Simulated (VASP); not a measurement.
# SmAuSe3 (P6/mmm) in VASP: single point with PBE

Aim: the single point of SmAuSe3 with PBE.

Everything below comes from runs of VASP 6.6.1. Logs are shortened: lines on timing, memory, paths and dates and some standing lists are left out, and cuts for length are marked.

## 1. The cell of the first run

Symmetry: P6/mmm, No. 191, hexagonal system. Conventional cell: a = 5.627 Å, b = 5.627 Å, c = 5.391 Å, α = 90.00°, β = 90.00°, γ = 120.00°. Sm (site symmetry 6/mmm) has 2 Au at 2.70 Å and 6 Se at 2.81 Å within 3.6 Å. Se (site symmetry mmm) has 2 Sm at 2.81 Å and 4 Se at 2.81 Å within 3.7 Å. Au (site symmetry 6/mmm) has 2 Sm at 2.70 Å within 3.6 Å.

## 2. Single point, PBE, collinear spin, ferromagnetic start

File INCAR:

```
SYSTEM = SmAuSe3
  PREC = Accurate
  ENCUT = 520
  EDIFF = 1E-7
  ISMEAR = 0
  SIGMA = 0.1
  LREAL = .FALSE.
  LASPH = .TRUE.
  NELM = 150
  ALGO = Normal
  ISIF = 2
  LWAVE = .FALSE.
  LCHARG = .TRUE.
  ISPIN = 2
  MAGMOM = 0 0 0 0 1
  LORBIT = 11
  LMAXMIX = 6
  GGA = PE
  LELF = .TRUE.
  LVHAR = .TRUE.
  NBANDS = 34
```

File KPOINTS:

```
regular mesh
0
G
  6 6 4
  0 0 0
```

File POSCAR:

```
SmAuSe3
1.0
    5.6273202200      0.0000000000      0.0000000000
   -2.8136601100      4.8734022700      0.0000000000
    0.0000000000      0.0000000000      5.3912685500
Sm Se Au
1 3 1
Direct
    0.0000000000      0.0000000000      0.5000000000
    0.5000000000      0.0000000000      0.5000000000
    0.0000000000      0.5000000000      0.5000000000
    0.5000000000      0.5000000000      0.5000000000
    0.0000000000      0.0000000000      0.0000000000
```

Potentials or basis: VASP PAW PBE potentials, release 64 (Sm, Se, Au).

On the command line:

```sh
$ cat potpaw_PBE.64/Sm/POTCAR potpaw_PBE.64/Se/POTCAR potpaw_PBE.64/Au/POTCAR > POTCAR
$ mpirun -np 1 vasp_std > vasp.out
```

OUTCAR:

```text
SYSTEM = SmAuSe3
   PREC = Accurate
   ENCUT = 520
   EDIFF = 1E-7
   ISMEAR = 0
   LREAL = .FALSE.
   LASPH = .TRUE.
   NELM = 150
   ISIF = 2
   ISPIN = 2
   LORBIT = 11
   GGA = PE

 ion  position               nearest neighbor table
   1  0.000  0.000  0.500-   5 2.70   5 2.70   2 2.81   2 2.81   4 2.81   3 2.81   3 2.81   4 2.81

   2  0.500  0.000  0.500-   1 2.81   1 2.81
   3  0.000  0.500  0.500-   1 2.81   1 2.81
   4  0.500  0.500  0.500-   1 2.81   1 2.81
   5  0.000  0.000  0.000-   1 2.70   1 2.70

  LATTYP: Found a hexagonal cell.
 ALAT       =     5.6273202200
 C/A-ratio  =     0.9580525613

  Lattice vectors:

 A1 = (   5.6273202200,   0.0000000000,   0.0000000000)
 A2 = (  -2.8136601100,   4.8734022700,   0.0000000000)
 A3 = (   0.0000000000,   0.0000000000,   5.3912685500)

Analysis of symmetry for initial positions (statically):
=====================================================================
 Subroutine PRICEL returns:
 Original cell was already a primitive cell.

 Routine SETGRP: Setting up the symmetry group for a
 hexagonal supercell.

 Subroutine GETGRP returns: Found 24 space group operations
 (whereof 24 operations were pure point group operations)
 out of a pool of 24 trial point group operations.

The static configuration has the point symmetry D_6h.

Analysis of symmetry for dynamics (positions and initial velocities):
=====================================================================
 Subroutine PRICEL returns:
 Original cell was already a primitive cell.

 Routine SETGRP: Setting up the symmetry group for a
 hexagonal supercell.

 Subroutine GETGRP returns: Found 24 space group operations
 (whereof 24 operations were pure point group operations)
 out of a pool of 24 trial point group operations.

The dynamic configuration has the point symmetry D_6h.

Analysis of structural, dynamic, and magnetic symmetry:
=====================================================================
 Subroutine PRICEL returns:
 Original cell was already a primitive cell.

 Routine SETGRP: Setting up the symmetry group for a
 hexagonal supercell.

 Subroutine GETGRP returns: Found 24 space group operations
 (whereof 24 operations were pure point group operations)
 out of a pool of 24 trial point group operations.

The overall configuration has the point symmetry D_6h.

 Subroutine INISYM returns: Found 24 space group operations
 (whereof 24 operations are pure point group operations),
 and found     1 'primitive' translations

----------------------------------------------------------------------------------------

                                     Primitive cell

  volume of cell :     147.8512

  direct lattice vectors                    reciprocal lattice vectors
     5.627320220  0.000000000  0.000000000     0.177704478  0.102597728  0.000000000
    -2.813660110  4.873402270  0.000000000     0.000000000  0.205195456  0.000000000
     0.000000000  0.000000000  5.391268550     0.000000000  0.000000000  0.185485103

  length of vectors
     5.627320220  5.627320224  5.391268550     0.205195456  0.205195456  0.185485103

  position of ions in fractional coordinates (direct lattice)
     0.000000000  0.000000000  0.500000000
     0.500000000  0.000000000  0.500000000
     0.000000000  0.500000000  0.500000000
     0.500000000  0.500000000  0.500000000
     0.000000000  0.000000000  0.000000000

  ion indices of the primitive-cell ions
   primitive index   ion index
                 1           1
                 2           2
                 3           3
                 4           4
                 5           5

----------------------------------------------------------------------------------------

 KPOINTS: regular mesh

Automatic generation of k-mesh.
 Grid dimensions read from file:
 generate k-points for:    6    6    4

 Generating k-lattice:

  Cartesian coordinates                     Fractional coordinates (reciprocal lattice)
     0.029617413  0.017099621  0.000000000     0.166666667 -0.000000000  0.000000000
     0.000000000  0.034199243  0.000000000     0.000000000  0.166666667  0.000000000
     0.000000000  0.000000000  0.046371276     0.000000000  0.000000000  0.250000000

  Length of vectors
     0.034199243  0.034199243  0.046371276

  Shift w.r.t. Gamma in fractional coordinates (k-lattice)
     0.000000000  0.000000000  0.000000000

 Subroutine IBZKPT returns following result:
 ===========================================

 Found     21 irreducible k-points:

 Following reciprocal coordinates:
            Coordinates               Weight
  0.000000  0.000000  0.000000      1.000000
  0.166667 -0.000000  0.000000      6.000000
  0.333333 -0.000000  0.000000      6.000000
  0.500000 -0.000000  0.000000      3.000000
  0.166667  0.166667  0.000000      6.000000
  0.333333  0.166667  0.000000     12.000000
[... 13 lines left out ...]
  0.333333  0.166667  0.500000     12.000000
  0.333333  0.333333  0.500000      2.000000
   k-points           NKPTS =     21   k-points in BZ     NKDIM =     21   number of bands    NBANDS=     34
   number of dos      NEDOS =    301   number of ions     NIONS =      5
   total plane-waves  NPLWV =  70560
   dimension x,y,z NGX =    42 NGY =   42 NGZ =   40
   dimension x,y,z NGXF=    84 NGYF=   84 NGZF=   80
   ions per type =               1   3   1
   NGX,Y,Z   is equivalent  to a cutoff of  12.41, 12.41, 12.33 a.u.
   NGXF,Y,Z  is equivalent  to a cutoff of  24.82, 24.82, 24.67 a.u.
 SYSTEM =  SmAuSe3
   PREC   = accura    normal or accurate (medium, high low for compatibility)
   ISTART =      0    job   : 0-new  1-cont  2-samecut
   ICHARG =      2    charge: 1-file 2-atom 10-const
   ISPIN  =      2    spin polarized calculation?
   LNONCOLLINEAR =      F non collinear calculations
   LSORBIT =      F    spin-orbit coupling
   LASPH  =      T    aspherical Exc in radial PAW
   ENCUT  =  520.0 eV  38.22 Ry    6.18 a.u.  10.46 10.46 10.02*2*pi/ulx,y,z
   NELM   =    150;   NELMIN=  2; NELMDL= -5     # of ELM steps
   EDIFF  = 0.1E-06   stopping-criterion for ELM
   LREAL  =      F    real-space projection
   EDIFFG = 0.1E-05   stopping-criterion for IOM
   NSW    =      0    number of steps for IOM
   IBRION =     -1    ionic relax: 0-MD 1-quasi-New 2-CG
   NFREE  =      0    steps in history (QN), initial steepest desc. (CG)
   ISIF   =      2    stress and relaxation
   ISYM   =      2    0-nonsym 1-usesym 2-fastsym
   POTIM  = 0.5000    time-step for ionic-motion
   TEBEG  =    0.0;   TEEND  =   0.0 temperature during run
   PSTRESS=    0.0 pullay stress
   NELECT =      45.0000    total number of electrons
   NUPDOWN=      -1.0000    fix difference up-down
   EMIN   =  10.00;   EMAX   =-10.00  energy-range for DOS
   EFERMI =   0.00;   METHOD = LEGACY
   ISMEAR =     0;   SIGMA  =   0.10  broadening in eV -4-tet -1-fermi 0-gaus
   EFERMI_NEDOS =   21; number of points for ismear=-14 and -15
   IALGO  =     38    algorithm
   IMIX   =      4    mixing-type and parameters
     AMIX     =   0.40;   BMIX     =  1.00
     AMIX_MAG =   1.60;   BMIX_MAG =  1.00
  volume/ion in A,a.u.               =      29.57       199.55
  Fermi-wavevector in a.u.,A,eV,Ry     =   1.101211  2.080988 16.499331  1.212667
  Thomas-Fermi vector in A             =   2.237635
   LORBIT       =     11    0 simple, 1 ext, 2 COOP (PROOUT), +10 PAW based schemes
   GGA     = PE    functional components
   LHFCALC =     F    Hartree Fock is set to
   AEXX    =    0.0000 exact exchange contribution
   IVDW    =     0    specifies the selected vdW correction
   LEPSILON=     F    determine dielectric tensor
   LRPA    =     F    only Hartree local field effects (RPA)
 spin polarized calculation
 Gauss-broadening in eV      SIGMA  =   0.10
  energy-cutoff  :      520.00
  volume of cell :      147.85
 maximum number of plane-waves:      4010
 NGX is ok and might be reduce to    42
   NGX = 21   NGY = 21   NGZ = 21

 number of electron      44.9999997 magnetization       4.9497044

 Free energy of the ion-electron system (eV)
  ---------------------------------------------------
  ext. energy  EPLUGINS =         0.00000000
  ---------------------------------------------------
  free energy    TOTEN  =       -23.75957581 eV

  energy without entropy =      -23.70989659  energy(sigma->0) =      -23.73473620

 E-fermi :   1.8280     XC(G=0):  -8.7523

 val. band max:        1.8219480492   @ k =   0.5000  -0.0000   0.2500
 cond. band min:       1.8285369654   @ k =   0.3333  -0.0000   0.2500
 fundamental gap:      0.0065889163
 Fermi energy:         1.8279559780

 spin component 1

 k-point     1 :       0.0000    0.0000    0.0000
  band No.  band energies     occupation
      1     -37.6110      1.00000
      2     -17.3526      1.00000
      3     -17.3526      1.00000
      4     -17.2115      1.00000
      5     -12.5493      1.00000
      6      -9.5371      1.00000
[... 26 lines left out ...]
     33       5.9278      0.00000
     34       6.2149      0.00000

 k-point     2 :       0.1667   -0.0000    0.0000
  band No.  band energies     occupation
      1     -37.6109      1.00000
      2     -17.3892      1.00000
      3     -17.3613      1.00000
      4     -17.2108      1.00000
      5     -12.3483      1.00000
      6      -9.8053      1.00000
[... 26 lines left out ...]
     33       6.6196      0.00000
     34       7.2132      0.00000
[... 664 lines left out ...]
     33       7.1410      0.00000
     34       8.3751      0.00000

 k-point    21 :       0.3333    0.3333    0.5000
  band No.  band energies     occupation
      1     -37.6052      1.00000
      2     -17.4553      1.00000
      3     -17.4553      1.00000
      4     -17.3632      1.00000
      5     -10.9699      1.00000
      6     -10.9699      1.00000
[... 26 lines left out ...]
     33       8.5944      0.00000
     34       8.6002      0.00000
 Fermi energy:         1.8279559780

 spin component 2

 k-point     1 :       0.0000    0.0000    0.0000
  band No.  band energies     occupation
      1     -35.2007      1.00000
      2     -15.7129      1.00000
      3     -15.7129      1.00000
      4     -15.4615      1.00000
      5     -12.6384      1.00000
      6      -9.6616      1.00000
[... 26 lines left out ...]
     33       6.5164      0.00000
     34       6.6669      0.00000

 k-point     2 :       0.1667   -0.0000    0.0000
  band No.  band energies     occupation
      1     -35.2005      1.00000
      2     -15.7898      1.00000
      3     -15.7296      1.00000
      4     -15.4604      1.00000
      5     -12.3985      1.00000
      6      -9.9081      1.00000
[... 26 lines left out ...]
     33       6.9513      0.00000
     34       7.6176      0.00000
[... 664 lines left out ...]
     33       7.7774      0.00000
     34       8.6075      0.00000

 k-point    21 :       0.3333    0.3333    0.5000
  band No.  band energies     occupation
      1     -35.1930      1.00000
      2     -15.9109      1.00000
      3     -15.9109      1.00000
      4     -15.6589      1.00000
      5     -10.9265      1.00000
      6     -10.9265      1.00000
[... 26 lines left out ...]
     33       8.7400      0.00000
     34       8.7400      0.00000

------------------------ aborting loop because EDIFF is reached ----------------------------------------

  FORCE on cell =-STRESS in cart. coord.  units (eV):
  Direction    XX          YY          ZZ          XY          YZ          ZX
  --------------------------------------------------------------------------------------
  -------------------------------------------------------------------------------------
  Total        5.1695099      5.1695099      5.4732442      0.0000000      0.0000000     -0.0000000
  in kB       56.0189674     56.0189675     59.3103592      0.0000000      0.0000000     -0.0000000
  external PRESSURE =      57.1160981 kB  Pullay stress =       0.0000000 kB

 VOLUME and BASIS-vectors are now :
 -----------------------------------------------------------------------------
  energy-cutoff  :      520.00
  volume of cell :      147.85
      direct lattice vectors                 reciprocal lattice vectors
     5.627320220  0.000000000  0.000000000     0.177704478  0.102597728  0.000000000
    -2.813660110  4.873402270  0.000000000     0.000000000  0.205195456  0.000000000
     0.000000000  0.000000000  5.391268550     0.000000000  0.000000000  0.185485103

 POSITION                                       TOTAL-FORCE (eV/Angst)
 -----------------------------------------------------------------------------------
      0.00000      0.00000      2.69563        -0.000000      0.000000      0.000000
      2.81366      0.00000      2.69563         0.000000      0.000000      0.000000
     -1.40683      2.43670      2.69563        -0.000000      0.000000      0.000000
      1.40683      2.43670      2.69563         0.000000      0.000000      0.000000
      0.00000      0.00000      0.00000         0.000000      0.000000      0.000000
 -----------------------------------------------------------------------------------
    total drift:                                0.000000     -0.000000     -0.000000

  FREE ENERGIE OF THE ION-ELECTRON SYSTEM (eV)
  ---------------------------------------------------
  free  energy   TOTEN  =       -23.7595758103 eV

  energy  without entropy=      -23.7098965908  energy(sigma->0) =      -23.73473620

 total charge

# of ion       s       p       d       f       tot
--------------------------------------------------
    1        2.042   5.662   0.651   5.376  13.732
    2        1.504   2.219   0.042   0.000   3.765
    3        1.504   2.219   0.042   0.000   3.765
    4        1.504   2.219   0.042   0.000   3.765
    5        0.790   0.058   8.843   0.000   9.691
--------------------------------------------------
tot          7.344  12.377   9.620   5.376  34.718

 magnetization (x)

# of ion       s       p       d       f       tot
--------------------------------------------------
    1       -0.015  -0.089   0.064   5.209   5.169
    2       -0.006  -0.102   0.000   0.000  -0.108
    3       -0.006  -0.102   0.000   0.000  -0.108
    4       -0.006  -0.102   0.000   0.000  -0.108
    5        0.025   0.007  -0.028   0.000   0.004
--------------------------------------------------
tot         -0.008  -0.389   0.038   5.209   4.850
```

It took 15 min on 1 thread of Intel Xeon Platinum 8175M at 2.50GHz (Skylake/Cascade Lake), shared host; peak memory 0.45 GiB.

What came out:

```yaml
Free_energy: -23.7596 eV
Pressure: 5.7 GPa
Net_moment: 4.95 μB per cell
Site_moments: Sm +5.17; Se -0.11; Au +0.00 μB
Valence_electrons_inside_the_program's_atomic_spheres: Sm 13.73; Se 3.77; Au 9.69
```

Levels at points of the mesh, in eV from the Fermi level:
Spin up:
```tsv
k point	band 21	band 22	band 23	band 24	band 25	band 26	band 27	band 28	band 29	band 30
(0.00, 0.00, 0.00)	-0.60	-0.17	-0.17	-0.16	0.30	0.30	2.39	3.71	3.71	3.79
(0.50, 0.00, 0.00)	-0.43	-0.27	-0.25	-0.23	-0.19	-0.17	-0.09	0.32	2.94	3.46
(0.00, 0.00, 0.50)	-0.37	0.07	0.07	0.26	0.26	0.85	1.64	1.64	1.87	2.39
(0.50, 0.00, 0.50)	-0.42	-0.42	-0.25	-0.15	-0.02	-0.02	0.43	0.63	2.00	2.94
```
Spin down:
```tsv
k point	band 17	band 18	band 19	band 20	band 21	band 22	band 23	band 24
(0.00, 0.00, 0.00)	-1.57	-0.37	-0.37	0.81	3.39	3.39	3.56	3.62
(0.50, 0.00, 0.00)	-1.59	-1.47	-1.36	-1.06	-0.36	2.89	2.91	3.22
(0.00, 0.00, 0.50)	-0.33	-0.33	0.29	0.81	2.03	2.03	2.31	3.58
(0.50, 0.00, 0.50)	-1.77	-1.46	-1.28	-0.98	0.13	2.47	2.89	3.22
```

Caveat: the magnetic or orbital state may not be the lowest; spin-orbit coupling is left out, which moves the levels of the heavy elements; without U or exact exchange the f levels are misplaced, which can close gaps and shift moments and volumes.
